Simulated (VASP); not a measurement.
Here is a VASP 6.6.1 calculation.

Contents of INCAR:

```
SYSTEM = Si2Mo
  PREC = Accurate
  ENCUT = 520
  EDIFF = 1E-6
  ISMEAR = 0
  SIGMA = 0.15
  LREAL = .FALSE.
  LASPH = .TRUE.
  NELM = 80
  ALGO = Normal
  ISIF = 2
  LWAVE = .FALSE.
  LCHARG = .FALSE.
  GGA = PS
  NBANDS = 18
```

KPOINTS

```
Automatic mesh
0
G
  20 20 20
  0 0 0
```

File POSCAR:

```
Si2Mo
1.0
   -1.5950350850      1.5950350850      4.1453335219
    1.5950350850     -1.5950350850      4.1453335219
    1.5950350850      1.5950350850     -4.1453335219
Si Mo
2 1
Direct
    0.3350596647      0.3350596647      0.0000000000
    0.6649403353      0.6649403353      0.0000000000
    0.0000000000      0.0000000000      0.0000000000
```

Potentials or basis: VASP PAW PBE potentials, release 64 (Si, Mo_sv).

Launch:

```console
$ cat potpaw_PBE.64/Si/POTCAR potpaw_PBE.64/Mo_sv/POTCAR > POTCAR
$ mpirun -np 1 vasp_std > vasp.out
```

(1) Predict the largest force.

(2) What does it give for the pressure?

## Answers

(1) 0.240 eV/Å.

(2) -11.2 GPa.

Caveat: the cell differs from its parent crystal (strain +0.0600 x Voigt [0, 0, 1, 0, 0, 0]); the stress differs along the axes, from -24 to -5 GPa; the PAW data sets were made with another functional, which shifts forces and pressure a little.

Cost: the PBEsol single point behind this (3 atoms in its input) took 19 min of wall time on one MPI rank of Intel Xeon 8259CL. The host was shared with other jobs.
